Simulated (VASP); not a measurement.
# GaSe (P6_3/mmc) in VASP: settings compared, part 2 of 3

VASP 6.6.1. The steps go on from the part before.

## 3. Relaxation of shape and atoms at fixed volume, PBE (25.25 Å³/atom)

This run uses another cell than the first one, of 25.25 Å³/atom.

The input, INCAR:

```
PREC = Accurate ; ENCUT = 500
EDIFF = 1E-7 ; ISMEAR = 0
SIGMA = 0.02 ; LREAL = F
LASPH = T ; NELM = 120
ALGO = Normal ; ISIF = 4
LWAVE = F ; LCHARG = F
GGA = PE ; IBRION = 2
NSW = 50 ; EDIFFG = -0.01
GGA_COMPAT = F ; NELMIN = 4
```

The input, KPOINTS:

```
regular mesh
0
Gamma
  12 12 2
```

The input, POSCAR:

```
GaSe
1.0
    3.7560770233      0.0000000000      0.0000000000
   -1.8780385116      3.2528581208      0.0000000000
    0.0000000000      0.0000000000     16.5349824996
Ga Se
4 4
Direct
    0.3333333333      0.6666666667      0.1764006300
    0.6666666667      0.3333333333      0.6764006300
    0.3333333333      0.6666666667      0.3235993700
    0.6666666667      0.3333333333      0.8235993700
    0.3333333333      0.6666666667      0.6061710186
    0.6666666667      0.3333333333      0.1061710186
    0.3333333333      0.6666666667      0.8938289814
    0.6666666667      0.3333333333      0.3938289814
```

Potentials or basis: VASP PAW PBE potentials, release 64 (Ga_d, Se).

The run is started by

```bash
$ cat potpaw_PBE.64/Ga_d/POTCAR potpaw_PBE.64/Se/POTCAR > POTCAR
$ mpirun -np 1 vasp_std > vasp.out
```

OUTCAR:

```text
PREC = Accurate
   ENCUT = 500
   EDIFF = 1E-7
   ISMEAR = 0
   LREAL = F
   LASPH = T
   NELM = 120
   ISIF = 4
   GGA = PE
   IBRION = 2
   NSW = 50
   EDIFFG = -0.01
   NELMIN = 4

 ion  position               nearest neighbor table
   1  0.333  0.667  0.176-   3 2.43   6 2.46   6 2.46   6 2.46
   2  0.667  0.333  0.676-   4 2.43   5 2.46   5 2.46   5 2.46
   3  0.333  0.667  0.324-   1 2.43   8 2.46   8 2.46   8 2.46
   4  0.667  0.333  0.824-   2 2.43   7 2.46   7 2.46   7 2.46
   5  0.333  0.667  0.606-   2 2.46   2 2.46   2 2.46
   6  0.667  0.333  0.106-   1 2.46   1 2.46   1 2.46
   7  0.333  0.667  0.894-   4 2.46   4 2.46   4 2.46
   8  0.667  0.333  0.394-   3 2.46   3 2.46   3 2.46

  LATTYP: Found a hexagonal cell.
 ALAT       =     3.7560770233
 C/A-ratio  =     4.4021947359

  Lattice vectors:

 A1 = (   3.7560770233,   0.0000000000,   0.0000000000)
 A2 = (  -1.8780385116,   3.2528581208,   0.0000000000)
 A3 = (   0.0000000000,   0.0000000000,  16.5349824996)

Analysis of symmetry for initial positions (statically):
=====================================================================
 Subroutine PRICEL returns:
 Original cell was already a primitive cell.

 Routine SETGRP: Setting up the symmetry group for a
 hexagonal supercell.

 Subroutine GETGRP returns: Found 24 space group operations
 (whereof 12 operations were pure point group operations)
 out of a pool of 24 trial point group operations.

The static configuration has the point symmetry D_3d.
 The point group associated with its full space group is D_6h.

Analysis of symmetry for dynamics (positions and initial velocities):
=====================================================================
 Subroutine PRICEL returns:
[... 162 lines left out ...]
--------------------------------------- Ionic step        1  -------------------------------------------

 number of electron      76.0000036 magnetization

 Free energy of the ion-electron system (eV)
  ---------------------------------------------------
  ext. energy  EPLUGINS =         0.00000000
  ---------------------------------------------------
  free energy    TOTEN  =       -30.25993255 eV

  energy without entropy =      -30.25993255  energy(sigma->0) =      -30.25993255

------------------------ aborting loop because EDIFF is reached ----------------------------------------

  FORCE on cell =-STRESS in cart. coord.  units (eV):
  Direction    XX          YY          ZZ          XY          YZ          ZX
  --------------------------------------------------------------------------------------
  -------------------------------------------------------------------------------------
  Total        3.5390545      3.5390545      3.2377078      0.0000000     -0.0000000      0.0000000
  in kB       28.0669020     28.0669020     25.6770358      0.0000000     -0.0000000      0.0000000
  external PRESSURE =      27.2702799 kB  Pullay stress =       0.0000000 kB
[... 107 lines left out ...]
  FREE ENERGIE OF THE ION-ELECTRON SYSTEM (eV)
  ---------------------------------------------------
  free  energy   TOTEN  =       -30.2719349731 eV

  energy  without entropy=      -30.2719349731  energy(sigma->0) =      -30.27193497

[... ionic steps 4 to 7 ...]

--------------------------------------- Ionic step        8  -------------------------------------------

 number of electron      76.0000024 magnetization

------------------------ aborting loop because EDIFF is reached ----------------------------------------
[... 79 lines left out ...]
--------------------------------------- Ionic step       10  -------------------------------------------

 number of electron      76.0000025 magnetization

 Free energy of the ion-electron system (eV)
  ---------------------------------------------------
  ext. energy  EPLUGINS =         0.00000000
  ---------------------------------------------------
  free energy    TOTEN  =       -30.29208903 eV

  energy without entropy =      -30.29208903  energy(sigma->0) =      -30.29208903

 E-fermi :   3.1753     XC(G=0):  -9.0955

 val. band max:        3.0926941162   @ k =   0.0000   0.0000   0.0000
 cond. band min:       3.9882421004   @ k =   0.0000   0.0000   0.0000
 fundamental gap:      0.8955479842
 Fermi energy:         3.1753499624

 k-point     1 :       0.0000    0.0000    0.0000
  band No.  band energies     occupation
      1     -11.9940      2.00000
      2     -11.9938      2.00000
      3     -11.8762      2.00000
      4     -11.8762      2.00000
      5     -11.8761      2.00000
      6     -11.8761      2.00000
[... 1141 lines left out ...]
     44       7.2217      0.00000
     45       7.4290      0.00000

 [... further k-points ...]

------------------------ aborting loop because EDIFF is reached ----------------------------------------

  FORCE on cell =-STRESS in cart. coord.  units (eV):
  Direction    XX          YY          ZZ          XY          YZ          ZX
  --------------------------------------------------------------------------------------
  -------------------------------------------------------------------------------------
  Total        1.6673717      1.6673717      1.7449707      0.0000000      0.0000000      0.0000000
  in kB       13.2232941     13.2232941     13.8387025      0.0000000      0.0000000      0.0000000
  external PRESSURE =      13.4284302 kB  Pullay stress =       0.0000000 kB
[... 23 lines left out ...]
  FREE ENERGIE OF THE ION-ELECTRON SYSTEM (eV)
  ---------------------------------------------------
  free  energy   TOTEN  =       -30.2920890269 eV

  energy  without entropy=      -30.2920890269  energy(sigma->0) =      -30.29208903

 reached required accuracy - stopping structural energy minimisation
```

It took 60 min on 1 thread of Oxide Virtual Turin-like, shared host; peak memory 0.45 GiB.

Results:

| Quantity | Value |
| --- | --- |
| Free energy | -30.2921 eV |
| Energy gained by relaxing | 4.0 meV/atom |
| Ionic steps | 10 |
| Pressure after relaxing | 1.3 GPa |
| Largest force after relaxing | 0.007 eV/Å |
| Band gap on the k mesh | 0.90 eV |

Forces in eV/Å, atoms in the order of the input:
```
Ga   0.000  0.000 -0.007
Ga   0.000  0.000 -0.007
Ga   0.000  0.000  0.007
Ga   0.000  0.000  0.007
Se   0.000  0.000 -0.005
Se   0.000  0.000 -0.005
Se   0.000  0.000  0.005
Se   0.000  0.000  0.005
```

Step by step:
```csv
step,energy change (eV),largest force (eV/Å),pressure (GPa),volume (Å³)
1,0.0000,0.2819,2.73,202.02
2,-0.0112,0.1340,2.34,202.02
3,-0.0120,0.2069,2.22,202.02
4,-0.0200,0.1256,1.97,202.02
5,-0.0233,0.0418,1.71,202.02
6,-0.0289,0.0187,1.58,202.02
7,-0.0321,0.0194,1.40,202.02
8,-0.0321,0.0198,1.38,202.02
9,-0.0321,0.0149,1.33,202.02
10,-0.0322,0.0069,1.34,202.02
```

Final structure:
```
Ga Se
1.0
     3.78536    0.00000    0.00000
    -1.89268    3.27822    0.00000
     0.00000    0.00000   16.28018
Ga Se
4 4
Cartesian
  0.0000 2.1855 2.8439
  1.8927 1.0927 10.9840
  0.0000 2.1855 5.2961
  1.8927 1.0927 13.4362
  0.0000 2.1855 9.8059
  1.8927 1.0927 1.6658
  0.0000 2.1855 14.6144
  1.8927 1.0927 6.4743
```

Levels at points of the mesh, in eV from the valence-band top:
```
           k point  band 34  band 35  band 36  band 37  band 38  band 39  band 40  band 41  band 42  band 43
(0.00, 0.00, 0.00)    -1.24    -1.24    -1.13    -1.13     0.00     0.90     1.82     2.18     2.27     3.98
(0.50, 0.00, 0.00)    -2.45    -2.28    -2.27    -2.19    -1.78     1.15     1.38     1.84     1.86     3.67
(0.00, 0.00, 0.50)    -1.16    -1.16    -1.16    -0.81    -0.81     1.49     1.49     2.22     2.22     4.02
(0.50, 0.00, 0.50)    -2.41    -2.34    -2.34    -2.03    -2.03     1.45     1.45     1.65     1.65     3.59
```

Caveat: this functional lacks dispersion, which binds layers or chains, so the pressure and a relaxed spacing across them are unreliable.

## 4. Relaxation of shape and atoms at fixed volume, PBE (26.97 Å³/atom)

This run uses another cell than the first one, of 26.97 Å³/atom.

The input, INCAR:

```
PREC     = Accurate       # precision mode
ENCUT    = 500            # plane-wave cutoff, eV
EDIFF    = 1E-7           # SCF threshold, eV
ISMEAR   = 0              # smearing method
SIGMA    = 0.02           # smearing width, eV
LREAL    = F              # projectors in reciprocal space
LASPH    = T              # aspherical terms in the spheres
NELM     = 120            # most SCF steps
ALGO     = Normal         # electronic algorithm
ISIF     = 4              # what is computed and relaxed
LWAVE    = F              # write WAVECAR
LCHARG   = F              # write CHGCAR
GGA      = PE             # functional
IBRION   = 2              # ionic algorithm
NSW      = 50             # ionic steps
EDIFFG   = -0.01          # ionic threshold
GGA_COMPAT= F            
NELMIN   = 4
```

The input, KPOINTS:

```
Automatic mesh
0
Gamma
  12 12 2
```

The input, POSCAR:

```
GaSe
1.0
    3.7705959424      0.0000000000      0.0000000000
   -1.8852979712      3.2654318735      0.0000000000
    0.0000000000      0.0000000000     17.5266094109
Ga Se
4 4
Direct
    0.3333333333      0.6666666667      0.1803333732
    0.6666666667      0.3333333333      0.6803333732
    0.3333333333      0.6666666667      0.3196666268
    0.6666666667      0.3333333333      0.8196666268
    0.3333333333      0.6666666667      0.6140664014
    0.6666666667      0.3333333333      0.1140664014
    0.3333333333      0.6666666667      0.8859335986
    0.6666666667      0.3333333333      0.3859335986
```

Potentials or basis: VASP PAW PBE potentials, release 64 (Ga_d, Se).

The run is started by

```bash
$ cat potpaw_PBE.64/Ga_d/POTCAR potpaw_PBE.64/Se/POTCAR > POTCAR
$ mpirun -np 1 vasp_std > vasp.out
```

OUTCAR:

```text
PREC = Accurate
   ENCUT = 500
   EDIFF = 1E-7
   ISMEAR = 0
   LREAL = F
   LASPH = T
   NELM = 120
   ISIF = 4
   GGA = PE
   IBRION = 2
   NSW = 50
   EDIFFG = -0.01
   NELMIN = 4

 ion  position               nearest neighbor table
   1  0.333  0.667  0.180-   3 2.44   6 2.47   6 2.47   6 2.47
   2  0.667  0.333  0.680-   4 2.44   5 2.47   5 2.47   5 2.47
   3  0.333  0.667  0.320-   1 2.44   8 2.47   8 2.47   8 2.47
   4  0.667  0.333  0.820-   2 2.44   7 2.47   7 2.47   7 2.47
   5  0.333  0.667  0.614-   2 2.47   2 2.47   2 2.47
   6  0.667  0.333  0.114-   1 2.47   1 2.47   1 2.47
   7  0.333  0.667  0.886-   4 2.47   4 2.47   4 2.47
   8  0.667  0.333  0.386-   3 2.47   3 2.47   3 2.47

  LATTYP: Found a hexagonal cell.
 ALAT       =     3.7705959424
 C/A-ratio  =     4.6482332445

  Lattice vectors:

 A1 = (   3.7705959424,   0.0000000000,   0.0000000000)
 A2 = (  -1.8852979712,   3.2654318735,   0.0000000000)
 A3 = (   0.0000000000,   0.0000000000,  17.5266094109)

Analysis of symmetry for initial positions (statically):
=====================================================================
 Subroutine PRICEL returns:
 Original cell was already a primitive cell.

[... 304 lines left out ...]
  ---------------------------------------------------
  free  energy   TOTEN  =       -30.3304552638 eV

  energy  without entropy=      -30.3304552638  energy(sigma->0) =      -30.33045526

[... ionic steps 4 to 8 ...]

--------------------------------------- Ionic step        9  -------------------------------------------

 number of electron      75.9999999 magnetization

------------------------ aborting loop because EDIFF is reached ----------------------------------------
[... 79 lines left out ...]
--------------------------------------- Ionic step       11  -------------------------------------------

 number of electron      76.0000000 magnetization

 Free energy of the ion-electron system (eV)
  ---------------------------------------------------
  ext. energy  EPLUGINS =         0.00000000
  ---------------------------------------------------
  free energy    TOTEN  =       -30.35566910 eV

  energy without entropy =      -30.35566910  energy(sigma->0) =      -30.35566910

 E-fermi :   2.4366     XC(G=0):  -8.7198

 val. band max:        2.3241568247   @ k =   0.0000   0.0000   0.0000
 cond. band min:       3.4194171519   @ k =   0.0000   0.0000   0.0000
 fundamental gap:      1.0952603272
 Fermi energy:         2.4365670065

 k-point     1 :       0.0000    0.0000    0.0000
  band No.  band energies     occupation
      1     -12.5021      2.00000
      2     -12.5020      2.00000
      3     -12.3892      2.00000
      4     -12.3892      2.00000
      5     -12.3892      2.00000
      6     -12.3892      2.00000
[... 1141 lines left out ...]
     44       6.6646      0.00000
     45       6.8557      0.00000

 [... further k-points ...]

------------------------ aborting loop because EDIFF is reached ----------------------------------------

  FORCE on cell =-STRESS in cart. coord.  units (eV):
  Direction    XX          YY          ZZ          XY          YZ          ZX
  --------------------------------------------------------------------------------------
  -------------------------------------------------------------------------------------
  Total        0.4302021      0.4302021      0.4560451      0.0000000      0.0000000      0.0000000
  in kB        3.1939977      3.1939977      3.3858663      0.0000000      0.0000000      0.0000000
  external PRESSURE =       3.2579539 kB  Pullay stress =       0.0000000 kB
[... 23 lines left out ...]
  FREE ENERGIE OF THE ION-ELECTRON SYSTEM (eV)
  ---------------------------------------------------
  free  energy   TOTEN  =       -30.3556690979 eV

  energy  without entropy=      -30.3556690979  energy(sigma->0) =      -30.35566910

 reached required accuracy - stopping structural energy minimisation
```

CONTCAR:

```text
GaSe
   1.00000000000000
     3.8093595846746124    0.0000000000000000    0.0000000000000000
    -1.9046797923373062    3.2990021724443301    0.0000000000000000
     0.0000000000000000    0.0000000000000000   17.1717264048396387
  Ga              Se
     4     4
Direct
     0.3333333332999970    0.6666666667000030    0.1782206864881281
     0.6666666667000030    0.3333333332999970    0.6782206864881281
     0.3333333332999970    0.6666666667000030    0.3217793135118719
     0.6666666667000030    0.3333333332999970    0.8217793135118719
     0.3333333332999970    0.6666666667000030    0.6098125270380739
     0.6666666667000030    0.3333333332999970    0.1098125270380738
     0.3333333332999970    0.6666666667000030    0.8901874729619261
     0.6666666667000030    0.3333333332999970    0.3901874729619262

  0.00000000E+00  0.00000000E+00  0.00000000E+00
  0.00000000E+00  0.00000000E+00  0.00000000E+00
  0.00000000E+00  0.00000000E+00  0.00000000E+00
  0.00000000E+00  0.00000000E+00  0.00000000E+00
  0.00000000E+00  0.00000000E+00  0.00000000E+00
  0.00000000E+00  0.00000000E+00  0.00000000E+00
  0.00000000E+00  0.00000000E+00  0.00000000E+00
  0.00000000E+00  0.00000000E+00  0.00000000E+00
```

Run time: 82 min. Hardware: 1 thread of Oxide Virtual Turin-like, shared host; peak memory 0.45 GiB.

What came out:

- Free energy: -30.3557 eV
- Energy gained by relaxing: 4.5 meV/atom
- Ionic steps: 11
- Pressure after relaxing: 0.3 GPa
- Largest force after relaxing: 0.005 eV/Å
- Band gap on the k mesh: 1.10 eV

Forces in eV/Å, atoms in the order of the input:
```
Ga   0.000  0.000 -0.001
Ga   0.000  0.000 -0.001
Ga   0.000  0.000  0.001
Ga   0.000  0.000  0.001
Se   0.000  0.000 -0.005
Se   0.000  0.000 -0.005
Se   0.000  0.000  0.005
Se   0.000  0.000  0.005
```

Step by step:
```tsv
step	energy change (eV)	largest force (eV/Å)	pressure (GPa)	volume (Å³)
1	0.0000	0.2640	1.87	215.80
2	-0.0101	0.1335	1.53	215.80
3	-0.0111	0.2153	1.39	215.80
4	-0.0194	0.1505	1.15	215.80
5	-0.0244	0.0608	0.61	215.80
6	-0.0250	0.0449	0.74	215.80
7	-0.0329	0.0121	0.56	215.80
8	-0.0362	0.0239	0.36	215.80
9	-0.0362	0.0253	0.35	215.80
10	-0.0362	0.0294	0.30	215.80
11	-0.0363	0.0053	0.33	215.80
```

Final structure:
```
Ga Se
1.0
     3.80936    0.00000    0.00000
    -1.90468    3.29900    0.00000
     0.00000    0.00000   17.17173
Ga Se
4 4
Cartesian
  0.0000 2.1993 3.0604
  1.9047 1.0997 11.6462
  0.0000 2.1993 5.5255
  1.9047 1.0997 14.1114
  0.0000 2.1993 10.4715
  1.9047 1.0997 1.8857
  0.0000 2.1993 15.2861
  1.9047 1.0997 6.7002
```

Levels at points of the mesh, in eV from the valence-band top:
| k point | band 36 | band 37 | band 38 | band 39 | band 40 | band 41 |
| --- | --- | --- | --- | --- | --- | --- |
| (0.00, 0.00, 0.00) | -0.93 | -0.93 | 0.00 | 1.10 | 1.78 | 2.37 |
| (0.50, 0.00, 0.00) | -1.99 | -1.86 | -1.60 | 1.49 | 1.72 | 1.93 |
| (0.00, 0.00, 0.50) | -0.95 | -0.57 | -0.57 | 1.52 | 1.52 | 2.38 |
| (0.50, 0.00, 0.50) | -2.10 | -1.73 | -1.73 | 1.69 | 1.69 | 1.88 |

Caveat: this functional lacks dispersion, which binds layers or chains, so the pressure and a relaxed spacing across them are unreliable. A k mesh can miss the band edges.

(Part 2 of 3 ends here.)
